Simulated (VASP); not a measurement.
VO2:

```
V O
1.0
     4.50720    0.00000    0.00000
     0.00000    4.50720    0.00000
     0.00000    0.00000    3.04445
V O
2 4
Direct
  0.50000 0.50000 0.50000
  0.00000 0.00000 0.00000
  0.20036 0.79964 0.50000
  0.79964 0.20036 0.50000
  0.70036 0.70036 0.00000
  0.29964 0.29964 0.00000
```

Base run:

```yaml
Program: VASP 6.6.1
Functional: BLYP
Potentials_or_basis: VASP PAW PBE potentials, release 64 (V_sv, O)
Cutoff: 600 eV
k_mesh: 6 × 6 × 9
Occupations: fermi-dirac, width 0.05 eV
Spin: collinear spin, ferromagnetic start
Starting_moments: "[2.0, 2.0, 0.0, 0.0, 0.0, 0.0] μB"
```

Its results: band gap on the k mesh zero (filled and empty bands overlap); pressure -2.0 GPa; net moment 2.00 μB per cell; site moments V +1.07; O -0.06 μB; largest force 0.215 eV/Å.

The run is repeated on the same cell with these changes: dispersion from none to D3(BJ). What comes out?

Band gap on the k mesh zero (filled and empty bands overlap); pressure -10.0 GPa; net moment 2.00 μB per cell; site moments V +1.07; O -0.06 μB; largest force 0.202 eV/Å.

Dispersion adds attraction, which lowers the pressure at fixed volume and, as a term added to the energy, leaves the levels alone.

Caveats: the PAW data sets were made with another functional, which shifts forces and pressure a little; semilocal functionals often make such compounds metallic where correlation or magnetic order opens a gap, which also shifts bond lengths; the stress differs along the axes, from -13 to 3 GPa (at least some runs); the stress differs along the axes, from -21 to -5 GPa (at least some runs).

Wall-clock times with 6 atoms in the input: BLYP+D3(BJ) single point, 1.8 min on one MPI rank of Intel Xeon 6975P-C (Granite Rapids); BLYP single point, 6.2 min on one MPI rank of virtual AMD Turin. Launch command: `mpirun -np 1 vasp_std > vasp.out`. Each time covers all that its run computed. The hosts were shared with other jobs, which can slow a run.
